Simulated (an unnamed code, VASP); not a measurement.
**One calculation of NiO2, two programs**

File INCAR:

```
SYSTEM = NiO2
PREC     = Accurate       ! precision mode
ENCUT    = 520            ! plane-wave cutoff, eV
EDIFF    = 1E-6           ! SCF threshold, eV
ISMEAR   = 0              ! smearing method
SIGMA    = 0.05           ! smearing width, eV
LREAL    = .False.        ! projectors in reciprocal space
LASPH    = .True.         ! aspherical terms in the spheres
NELM     = 120            ! most SCF steps
ALGO     = Normal         ! electronic algorithm
ISIF     = 2              ! what is computed and relaxed
LWAVE    = .False.        ! write WAVECAR
LCHARG   = .True.         ! write CHGCAR
LDIPOL   = .True.       
IDIPOL   = 3            
DIPOL    = 0.5 0.5 0.366
GGA      = PE             ! functional
IVDW     = 12             ! dispersion correction
LELF     = .True.         ! ELF
LVHAR    = .True.       
LVACPOTAV= .True.       
NBANDS   = 31             ! bands
GGA_COMPAT= .False.      
NELMDL   = -8
```

The input KPOINTS:

```
regular mesh
0
Gamma
  12 12 1
  0 0 0
```

The input POSCAR:

```
NiO2
1.0
    2.8111734025      0.0000000000      0.0000000000
   -1.4055867013      2.4345350049      0.0000000000
    0.0000000000      0.0000000000     21.2823653132
O Ni
4 2
Direct
    0.9966341165      0.9932682330      0.2114426632
    0.6632971767      0.3265943535      0.3003041515
    0.9966305101      0.9932610202      0.4318684752
    0.6632935703      0.3265871407      0.5207299635
    0.3299656466      0.6599312932      0.2558734073
    0.3299620402      0.6599240804      0.4762992194
```

Input for the unnamed code:

```yaml
crystal:
  lattice:
    - [2.8111734025, 0.0, 0.0]
    - [-1.4055867013, 2.4345350049, 0.0]
    - [0.0, 0.0, 21.2823653132]
  atoms:
    - { symbol: O, position: [0.9966341165, 0.993268233, 0.2114426632] }
    - { symbol: Ni, position: [0.3299656466, 0.6599312932, 0.2558734073] }
    - { symbol: O, position: [0.6632971767, 0.3265943535, 0.3003041515] }
    - { symbol: O, position: [0.9966305101, 0.9932610202, 0.4318684752] }
    - { symbol: Ni, position: [0.3299620402, 0.6599240804, 0.4762992194] }
    - { symbol: O, position: [0.6632935703, 0.3265871407, 0.5207299635] }
basis:
  ecutwfc: 420
kpoints:
  mp_grid: { grid: [12, 12, 1] }
hamiltonian:
  xc: pbe
  dispersion: d3bj
scf:
  occupations: { method: gaussian, width: 0.05 }
output:
  forces: true
  eigenvalues: true
efield:
  axis: 3
  dipole_correction: true
  ramp_width: 0.04
```

Alike in both runs: task single point; functional PBE; dispersion D3(BJ); k mesh 12 × 12 × 1; occupations gaussian, width 0.05 eV; no spin polarisation.

|  | VASP | unnamed code |
| --- | --- | --- |
| version | VASP 6.6.1 | unnamed code |
| potentials or method | VASP PAW PBE potentials, release 64 (O, Ni) | scalar-relativistic, plane waves, PAW |
| plane-wave cutoff (eV) | 520 | 420 |
| valence electrons in the cell | 44 | 60 |

The unnamed code gave:

```
gap on the k mesh at the Fermi level (eV) : 1.13
least direct gap on the mesh (eV)         : 1.37
rms of the force components (eV/Å)        : 0.018
```

Question: Which values does VASP return?

Answer: gap on the k mesh at the Fermi level (eV): 1.11; least direct gap on the mesh (eV): 1.34; rms of the force components (eV/Å): 0.036.

VASP's potentials hold 44 valence electrons a cell and the unnamed code's 60, so a difference there can come from the potentials and not from the codes. The unnamed code's warnings: structure snapped to symmetry.

Cost of the runs:

- unnamed code: 23 s of wall time on 1 thread of an AMD EPYC 7R43 (Zen 3), started by `dft run input.yaml --threads 1 --pin off --max-ram 3072MiB --backend cpu --events-out ev --progress --plain --runs-dir out`.

Each time is that of a single run on a shared host, so it is rough. A run may also have computed things that aren't shown. The unnamed code was a development build. These times show the scale of the cost.
